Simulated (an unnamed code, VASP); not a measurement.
**Cl in VASP and in the unnamed code**

The input INCAR:

```
  PREC = Accurate
  ENCUT = 520
  EDIFF = 1E-6
  ISMEAR = -1
  SIGMA = 0.05
  LREAL = F
  LASPH = T
  NELM = 80
  ALGO = Normal
  ISIF = 2
  LWAVE = F
  LCHARG = F
  GGA = B5
  ALDAX = 1.0
  AGGAX = 1.0
  AGGAC = 1.0
  ALDAC = 0.0
  NBANDS = 22
```

KPOINTS

```
regular mesh
0
Gamma
  7 7 4
```

Contents of POSCAR:

```
Cl
1.0
    3.1450000000     -2.2500000000      0.0000000000
    3.1450000000      2.2500000000      0.0000000000
    0.0000000000      0.0000000000      8.2100000000
Cl
4
Direct
    0.3700000000      0.6300000000      0.4000000000
    0.1300000000      0.8700000000      0.9000000000
    0.6300000000      0.3700000000      0.6000000000
    0.8700000000      0.1300000000      0.1000000000
```

The input input.yaml:

```yaml
crystal:
  lattice:
    - [3.145, -2.25, 0.0]
    - [3.145, 2.25, 0.0]
    - [0.0, 0.0, 8.21]
  atoms:
    - { symbol: Cl, position: [0.37, 0.63, 0.4] }
    - { symbol: Cl, position: [0.13, 0.87, 0.9] }
    - { symbol: Cl, position: [0.63, 0.37, 0.6] }
    - { symbol: Cl, position: [0.87, 0.13, 0.1] }
hamiltonian:
  xc: blyp
  pseudopotentials: { kind: paw }
kpoints:
  mp_grid: { grid: [7, 7, 4] }
  band_path:
    path:
      - [[0.0, 0.0, 0.0], [0.3779569104, -0.3779569104, 0.0], [0.0, -0.5, 0.0], [0.0, -0.5, -0.5], [0.3779569104, -0.3779569104, -0.5], [0.0, 0.0, -0.5], [0.0, 0.0, 0.0], [-0.5, -0.5, 0.0], [-0.3779569104, -0.6220430896, 0.0], [-0.3779569104, -0.6220430896, -0.5], [-0.5, -0.5, -0.5], [-0.5, -0.5, 0.0]]
      - [[0.0, 0.0, -0.5], [-0.5, -0.5, -0.5]]
    npoints: 14
scf:
  occupations: { method: fermi_dirac, width: 0.05 }
  n_extra_bands: 10
output:
  forces: true
  stress: true
  eigenvalues: true
  fatbands: false
```

Alike in both runs: functional BLYP; k mesh 7 × 7 × 4; occupations fermi-dirac, width 0.05 eV; no spin polarisation.

|  | VASP | unnamed code |
| --- | --- | --- |
| version | VASP 6.6.1 | unnamed code |
| potentials or method | VASP PAW PBE potentials, release 64 (Cl) | unnamed-code PAW |
| plane-wave cutoff (eV) | 520 | 420 |
| valence electrons in the cell | 28 | 28 |
| task | single point | band structure |

|  | VASP | unnamed code | unnamed code less VASP |
| --- | --- | --- | --- |
| gap on the k mesh at the Fermi level (eV) | 2.50 | 2.48 | -0.021 |
| least direct gap on the mesh (eV) | 2.56 | 2.54 | -0.021 |
| pressure (GPa) | 1.9 | 2.4 | +0.52 |
| traceless stress, the component that is largest in VASP (GPa) | 0.24 | 0.59 | +0.354 |
| rms of the force components (eV/Å) | 0.213 | 0.326 | +0.1135 |

VASP's potentials were made for PBE, not for BLYP. Atom by atom the forces differ by 0.116 eV/Å (rms over components). The functional is the same, so the differences come from potentials, cutoffs and numerics.

Run times:

|  | VASP | unnamed code |
| --- | --- | --- |
| wall time | not given | 8.4 s |
| run on | 1 core | 2 threads |
| processor | Intel Xeon Platinum 8488C (Sapphire Rapids) | Arm Neoverse V1 |
| launch command | `mpirun -np 1 vasp_std > vasp.out` | `dft run input.yaml --threads 2 --pin off --max-ram 5632MiB --backend cpu --events-out ev --progress --plain --runs-dir out` |

Each run was timed once on a host shared with other jobs, which can slow it. A time includes anything else that the run computed. The unnamed code was a development build.
